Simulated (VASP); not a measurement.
# Ta4In3 (I-43m) in VASP: single point with PBE

Aim: the single point of Ta4In3 with PBE.

Everything below comes from runs of VASP 6.6.1. Logs are shortened: lines on timing, memory, paths and dates and some standing lists are left out, and cuts for length are marked.

### Step 1. The cell of the first run

Symmetry: I-43m, No. 217, cubic system. The conventional cell has a = 6.608 Å, b = 6.608 Å, c = 6.608 Å, α = 90.00°, β = 90.00°, γ = 90.00°. Ta (site symmetry 3m) has 6 In at 2.75 to 3.03 Å and 6 Ta at 3.38 Å within 3.6 Å. Within 3.6 Å of In (site symmetry -42m) lie 8 Ta at 2.75 to 3.03 Å and 4 In at 3.30 Å.

The cell was generated, and may not be a known phase.

### Step 2. Single point, PBE

INCAR

```
SYSTEM = Ta4In3
ALGO = Normal
EDIFF = 1E-6
ENCUT = 500
GGA = PE
GGA_COMPAT = .FALSE.
ISIF = 2
ISMEAR = 0
LASPH = .TRUE.
LCHARG = .FALSE.
LREAL = .FALSE.
LWAVE = .FALSE.
NBANDS = 50
NELM = 120
PREC = Accurate
SIGMA = 0.2
```

KPOINTS

```
k-points
0
G
  3 3 3
  0 0 0
```

POSCAR

```
Ta4In3
1.0
   -3.3039599395      3.3039599395      3.3039599395
    3.3039599395     -3.3039599395      3.3039599395
    3.3039599395      3.3039599395     -3.3039599395
Ta In
4 3
Direct
    0.5754629409      0.5754629409      0.5754629409
    0.0000000000      0.0000000000      0.4245370591
    0.0000000000      0.4245370591      0.0000000000
    0.4245370591      0.0000000000      0.0000000000
    0.0000000000      0.5000000000      0.5000000000
    0.5000000000      0.0000000000      0.5000000000
    0.5000000000      0.5000000000      0.0000000000
```

Potentials or basis: VASP PAW PBE potentials, release 64 (Ta_pv, In_d).

The run is started by

```
$ cat potpaw_PBE.64/Ta_pv/POTCAR potpaw_PBE.64/In_d/POTCAR > POTCAR
$ mpirun -np 1 vasp_std > vasp.out
```

OUTCAR:

```text
SYSTEM = Ta4In3
   EDIFF = 1E-6
   ENCUT = 500
   GGA = PE
   ISIF = 2
   ISMEAR = 0
   LASPH = .TRUE.
   LREAL = .FALSE.
   NELM = 120
   PREC = Accurate

 ion  position               nearest neighbor table
   1  0.575  0.575  0.575-   5 2.75   6 2.75   7 2.75   7 3.03   6 3.03   5 3.03   4 3.38   3 3.38
                             4 3.38   2 3.38   3 3.38   2 3.38
   2  0.000  0.000  0.425-   5 2.75   6 2.75   7 2.75   5 3.03   6 3.03   7 3.03   4 3.38   3 3.38
                             1 3.38   4 3.38   1 3.38   3 3.38
   3  0.000  0.425  0.000-   5 2.75   7 2.75   6 2.75   5 3.03   7 3.03   6 3.03   1 3.38   2 3.38
                             1 3.38   4 3.38   4 3.38   2 3.38
   4  0.425  0.000  0.000-   6 2.75   7 2.75   5 2.75   6 3.03   7 3.03   5 3.03   1 3.38   2 3.38
                             1 3.38   3 3.38   2 3.38   3 3.38
   5  0.000  0.500  0.500-   1 2.75   4 2.75   3 2.75   2 2.75   3 3.03   2 3.03   4 3.03   1 3.03
                             7 3.30   7 3.30   6 3.30   6 3.30
   6  0.500  0.000  0.500-   1 2.75   3 2.75   4 2.75   2 2.75   2 3.03   4 3.03   3 3.03   1 3.03
                             7 3.30   7 3.30   5 3.30   5 3.30
   7  0.500  0.500  0.000-   1 2.75   2 2.75   4 2.75   3 2.75   4 3.03   1 3.03   3 3.03   2 3.03
                             6 3.30   6 3.30   5 3.30   5 3.30

  LATTYP: Found a body centered cubic cell.
 ALAT       =     6.6079198790

  Lattice vectors:

 A1 = (  -3.3039599395,   3.3039599395,   3.3039599395)
 A2 = (   3.3039599395,  -3.3039599395,   3.3039599395)
 A3 = (   3.3039599395,   3.3039599395,  -3.3039599395)

Analysis of symmetry for initial positions (statically):
=====================================================================
 Subroutine PRICEL returns:
 Original cell was already a primitive cell.

 Routine SETGRP: Setting up the symmetry group for a
 body centered cubic supercell.

 Subroutine GETGRP returns: Found 24 space group operations
 (whereof 24 operations were pure point group operations)
 out of a pool of 48 trial point group operations.

The static configuration has the point symmetry T_d .

Analysis of symmetry for dynamics (positions and initial velocities):
=====================================================================
 Subroutine PRICEL returns:
 Original cell was already a primitive cell.

 Routine SETGRP: Setting up the symmetry group for a
 body centered cubic supercell.

 Subroutine GETGRP returns: Found 24 space group operations
 (whereof 24 operations were pure point group operations)
 out of a pool of 48 trial point group operations.

[... 95 lines left out ...]
   ISIF   =      2    stress and relaxation
   ISYM   =      2    0-nonsym 1-usesym 2-fastsym
   POTIM  = 0.5000    time-step for ionic-motion
   TEBEG  =    0.0;   TEEND  =   0.0 temperature during run
   PSTRESS=    0.0 pullay stress
   NELECT =      83.0000    total number of electrons
   NUPDOWN=      -1.0000    fix difference up-down
   EMIN   =  10.00;   EMAX   =-10.00  energy-range for DOS
   EFERMI =   0.00;   METHOD = LEGACY
   ISMEAR =     0;   SIGMA  =   0.20  broadening in eV -4-tet -1-fermi 0-gaus
   EFERMI_NEDOS =   21; number of points for ismear=-14 and -15
   IALGO  =     38    algorithm
   IMIX   =      4    mixing-type and parameters
     AMIX     =   0.40;   BMIX     =  1.00
     AMIX_MAG =   1.60;   BMIX_MAG =  1.00
  volume/ion in A,a.u.               =      20.61       139.08
  Fermi-wavevector in a.u.,A,eV,Ry     =   1.361589  2.573030 25.224182  1.853925
  Thomas-Fermi vector in A             =   2.488152
   LORBIT       =      0    0 simple, 1 ext, 2 COOP (PROOUT), +10 PAW based schemes
   GGA     = PE    functional components
   LHFCALC =     F    Hartree Fock is set to
   AEXX    =    0.0000 exact exchange contribution
   IVDW    =     0    specifies the selected vdW correction
   LEPSILON=     F    determine dielectric tensor
   LRPA    =     F    only Hartree local field effects (RPA)
 non-spin polarized calculation
 Gauss-broadening in eV      SIGMA  =   0.20
  energy-cutoff  :      500.00
  volume of cell :      144.27
 maximum number of plane-waves:      3680
 NGX is ok and might be reduce to    42

 number of electron      83.0000034 magnetization

 Free energy of the ion-electron system (eV)
  ---------------------------------------------------
  ext. energy  EPLUGINS =         0.00000000
  ---------------------------------------------------
  free energy    TOTEN  =       -49.51517139 eV

  energy without entropy =      -49.42109075  energy(sigma->0) =      -49.46813107

 E-fermi :   7.0826     XC(G=0): -11.6881

 val. band max:        7.0625523726   @ k =   0.3333   0.0000   0.0000
 cond. band min:       7.4375384948   @ k =  -0.3333   0.3333   0.3333
 fundamental gap:      0.3749861222
 Fermi energy:         7.0825666055

 k-point     1 :       0.0000    0.0000    0.0000
  band No.  band energies     occupation
      1     -27.7469      2.00000
      2     -27.7469      2.00000
      3     -27.7469      2.00000
      4     -27.7376      2.00000
      5     -27.7376      2.00000
      6     -27.7376      2.00000
[... 201 lines left out ...]
     49       9.2139      0.00000
     50      10.0996      0.00000

------------------------ aborting loop because EDIFF is reached ----------------------------------------

  FORCE on cell =-STRESS in cart. coord.  units (eV):
  Direction    XX          YY          ZZ          XY          YZ          ZX
  --------------------------------------------------------------------------------------
  -------------------------------------------------------------------------------------
  Total        0.4209988      0.4209988      0.4209988     -0.0000000      0.0000000     -0.0000000
  in kB        4.6754902      4.6754902      4.6754902     -0.0000000      0.0000000     -0.0000000
  external PRESSURE =       4.6754902 kB  Pullay stress =       0.0000000 kB

 VOLUME and BASIS-vectors are now :
 -----------------------------------------------------------------------------
  energy-cutoff  :      500.00
  volume of cell :      144.27
      direct lattice vectors                 reciprocal lattice vectors
    -3.303959939  3.303959939  3.303959939     0.000000000  0.151333554  0.151333554
     3.303959939 -3.303959939  3.303959939     0.151333554  0.000000000  0.151333554
     3.303959939  3.303959939 -3.303959939     0.151333554  0.151333554  0.000000000

 POSITION                                       TOTAL-FORCE (eV/Angst)
 -----------------------------------------------------------------------------------
      1.90131      1.90131      1.90131        -0.000452     -0.000452     -0.000452
      1.40265      1.40265     -1.40265         0.000452      0.000452     -0.000452
      1.40265     -1.40265      1.40265         0.000452     -0.000452      0.000452
     -1.40265      1.40265      1.40265        -0.000452      0.000452      0.000452
      3.30396      0.00000      0.00000        -0.000000      0.000000      0.000000
      0.00000      3.30396      0.00000        -0.000000      0.000000      0.000000
      0.00000      0.00000      3.30396        -0.000000      0.000000      0.000000
 -----------------------------------------------------------------------------------
    total drift:                                0.000001      0.000001      0.000001

  FREE ENERGIE OF THE ION-ELECTRON SYSTEM (eV)
  ---------------------------------------------------
  free  energy   TOTEN  =       -49.5151713858 eV

  energy  without entropy=      -49.4210907479  energy(sigma->0) =      -49.46813107
```

OSZICAR:

```text
N       E                     dE             d eps       ncg     rms          rms(c)
DAV:   1     0.947872624228E+03    0.94787E+03   -0.41213E+04   400   0.205E+03
DAV:   2     0.489081774020E+02   -0.89896E+03   -0.88373E+03   408   0.580E+02
DAV:   3    -0.459471723706E+02   -0.94855E+02   -0.91302E+02   454   0.190E+02
DAV:   4    -0.524586943953E+02   -0.65115E+01   -0.63376E+01   520   0.445E+01
DAV:   5    -0.527204034973E+02   -0.26171E+00   -0.25968E+00   592   0.861E+00    0.223E+01
DAV:   6    -0.499095867564E+02    0.28108E+01   -0.67747E+00   496   0.119E+01    0.891E+00
DAV:   7    -0.495384034128E+02    0.37118E+00   -0.20931E+00   544   0.828E+00    0.191E+00
DAV:   8    -0.495168362508E+02    0.21567E-01   -0.10584E-01   550   0.198E+00    0.840E-01
DAV:   9    -0.495152710315E+02    0.15652E-02   -0.14236E-02   576   0.837E-01    0.218E-01
DAV:  10    -0.495151663378E+02    0.10469E-03   -0.21766E-03   534   0.251E-01    0.680E-02
DAV:  11    -0.495151751163E+02   -0.87785E-05   -0.13027E-04   600   0.674E-02    0.237E-02
DAV:  12    -0.495151716680E+02    0.34483E-05   -0.94008E-06   520   0.195E-02    0.123E-02
DAV:  13    -0.495151713858E+02    0.28219E-06   -0.61704E-07   320   0.487E-03
   1 F= -.49515171E+02 E0= -.49468131E+02  d E =-.940806E-01
```

stdout:

```text
POSCAR found type information on POSCAR TaIn
 POSCAR found :  2 types and       7 ions
 scaLAPACK will be used
 LDA part: xc-table for (Slater+PW92), standard interpolation
 POSCAR, INCAR and KPOINTS ok, starting setup
 FFT: planning ... GRIDC
 FFT: planning ... GRID_SOFT
 FFT: planning ... GRID
 WAVECAR not read
 entering main loop
```

Wall time 43 s (1 thread of Intel Xeon 8481C, shared host); peak memory 0.25 GiB.

What came out:

| Item | Value |
| --- | --- |
| Free energy | -49.5152 eV |
| Pressure | 0.5 GPa |
| Band gap on the k mesh | zero (an odd number of electrons rules out a gap without spin polarisation) |

Levels at points of the mesh, in eV from the Fermi level:
| k point | band 40 | band 41 | band 42 | band 43 | band 44 | band 45 |
| --- | --- | --- | --- | --- | --- | --- |
| (0.00, 0.00, 0.00) | -1.05 | -1.05 | -1.05 | 1.45 | 1.45 | 1.45 |

Caveat: the k points lie up to 0.45 Å⁻¹ apart, too coarse for converged energies and pressures of a metal; spin-orbit coupling is left out, which moves the levels of the heavy elements.

The gap in the log of VASP goes by the Fermi energy; the results here count the filled bands.